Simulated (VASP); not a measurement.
# Be3B4: single point with PBE

Be3B4, a sheet with vacuum:

```
CELL_PARAMETERS angstrom
3.01670 -3.87545 0.00000
3.01670 3.87545 0.00000
0.00000 0.00000 26.32227
ATOMIC_POSITIONS crystal
Be 0.89481 0.78216 0.30739
Be 0.46784 0.35519 0.30739
Be 0.06437 0.18563 0.30723
B 0.17084 0.57794 0.30735
B 0.67206 0.07916 0.30735
B 0.83900 0.41100 0.30741
B 0.32720 0.92280 0.30732
```

```json
{
  "Program": "VASP 6.6.1",
  "Task": "single point",
  "Functional": "PBE",
  "Potentials or basis": "VASP PAW PBE potentials, release 64 (Be, B)",
  "Cutoff": "520 eV",
  "k mesh": "4 × 4 × 1",
  "Occupations": "gaussian, width 0.1 eV",
  "Spin": "no spin polarisation"
}
```

```json
{
 "Largest force": "0.011 eV/Å",
 "Band gap on the k mesh": "zero (bands 9 and 10 overlap by 0.99 eV)",
 "Work function of the upper face": "4.86 eV",
 "Work function of the lower face": "4.86 eV"
}
```

Forces in eV/Å, atoms in the order of the input:
```
Be   0.000  0.011 -0.001
Be   0.000  0.011 -0.001
Be   0.000 -0.010  0.001
B    0.002 -0.008  0.000
B   -0.002 -0.008  0.000
B    0.000  0.009 -0.002
B    0.000 -0.005  0.002
```

Levels at points of the mesh, in eV from the Fermi level:
| k point | band 5 | band 6 | band 7 | band 8 | band 9 | band 10 | band 11 | band 12 | band 13 | band 14 |
| --- | --- | --- | --- | --- | --- | --- | --- | --- | --- | --- |
| (0.00, 0.00, 0.00) | -4.33 | -3.28 | -3.22 | -1.82 | -1.47 | 1.84 | 1.94 | 3.98 | 4.24 | 4.53 |
| (0.50, 0.00, 0.00) | -4.30 | -3.86 | -2.15 | -1.66 | -1.38 | 0.70 | 3.22 | 3.75 | 4.95 | 5.33 |
| (0.50, 0.50, 0.00) | -2.74 | -2.35 | -1.98 | -1.93 | 0.25 | 0.48 | 1.52 | 3.87 | 4.01 | 4.76 |

It took 2.5 min on 1 thread of Intel Xeon 8481C (shared host), peak memory 0.64 GiB.
